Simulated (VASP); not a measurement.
Input of a VASP 6.6.1 run:

The input INCAR:

```
PREC = Accurate
ENCUT = 520
EDIFF = 1E-6
ISMEAR = 0
SIGMA = 0.1
LREAL = False
LASPH = True
NELM = 80
ALGO = Normal
ISIF = 2
LWAVE = False
LCHARG = False
GGA = PE
NBANDS = 29
```

The input KPOINTS:

```
regular mesh
0
Gamma
  12 12 4
```

The input POSCAR:

```
Sc2BSb3
1.0
    3.8059388080      0.0000000000      0.0000000000
   -1.9029694040      3.2960396930      0.0000000000
    0.0000000000      0.0000000000     10.3604397569
Sc B Sb
2 1 3
Direct
    0.3333333333      0.6666666667      0.8324359146
    0.6666666667      0.3333333333      0.1740821407
    0.3333333333      0.6666666667      0.5706057365
    0.3333333333      0.6666666667      0.3559778049
    0.6666666667      0.3333333333      0.6426056647
    0.0000000000      0.0000000000      0.0042927387
```

Potentials or basis: VASP PAW PBE potentials, release 64 (Sc_sv, B, Sb).

Command:

```bash
$ cat potpaw_PBE.64/Sc_sv/POTCAR potpaw_PBE.64/B/POTCAR potpaw_PBE.64/Sb/POTCAR > POTCAR
$ mpirun -np 1 vasp_std > vasp.out
```

Problem. What does it give for the band gap on the k mesh?

Solution. Zero (bands 20 and 21 overlap by 1.04 eV).

Problem. Predict the pressure.

Solution. 4.7 GPa.

Problem. Estimate the largest force.

Solution. 0.052 eV/Å.

Stress tensor (GPa, compression positive):
```
4.67 0.00 0.00
0.00 4.67 0.00
0.00 0.00 4.84
```

Caveat: the cell stands under pressure; spin-orbit coupling is left out, which moves the levels of the heavy elements.

The PBE single point behind this (6 atoms in its input) took 2.3 min (wall time) on one MPI rank of Intel Xeon 6975P-C (Granite Rapids). The host was shared with other jobs, which can slow a run.
